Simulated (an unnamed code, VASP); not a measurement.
One calculation of C, two programs

```xyz
4
Lattice="-2.4577 0.0000 0.0000 0.0000 0.0000 -3.5295 0.0000 -4.2568 0.0000" Properties=species:S:1:pos:R:3 pbc="T T T"
C    -1.2288   -0.7095    0.0000
C     0.0000   -2.7179    0.0000
C     0.0000   -1.4189    0.0000
C    -1.2288   -3.6673    0.0000
```

Change from the starting cell: mode 8 frozen in at -0.060 Å and mode 12 at +0.060 Å (largest displacements).

Alike in both runs: task single point; functional PBEsol; dispersion D3(BJ); k mesh 18 × 12 × 10; occupations gaussian, width 0.15 eV; no spin polarisation.

```csv
,VASP,unnamed code
version,VASP 6.6.1,unnamed code
potentials or method,"VASP PAW PBE potentials, release 64 (C)","scalar-relativistic, plane waves, PAW"
plane-wave cutoff (eV),600,520
valence electrons in the cell,16,16
```

```csv
,VASP,unnamed code,unnamed code less VASP
gap on the k mesh at the Fermi level (eV),none,none,-
pressure (GPa),10.1,9.9,-0.23
"traceless stress, the component that is largest in VASP (GPa)",18.33,17.79,-0.541
rms of the force components (eV/Å),4.846,4.822,-0.0238
```

VASP's potentials were made for PBE, not for PBEsol, and the unnamed code warns of the same on its side. Atom by atom the forces differ by 0.024 eV/Å (rms over components). A gap of «none» marks a metal or a gap that the smearing closes.

How long it took:

- unnamed code: 14 s of wall time on 2 threads of an Arm Neoverse N1, started by `dft run input.yaml --threads 2 --pin off --max-ram 4096MiB --backend cpu --events-out ev --progress --plain --runs-dir out`.

Each time is that of a single run on a shared host, so it is rough. A time includes anything else that the run computed. The unnamed code was a development build.
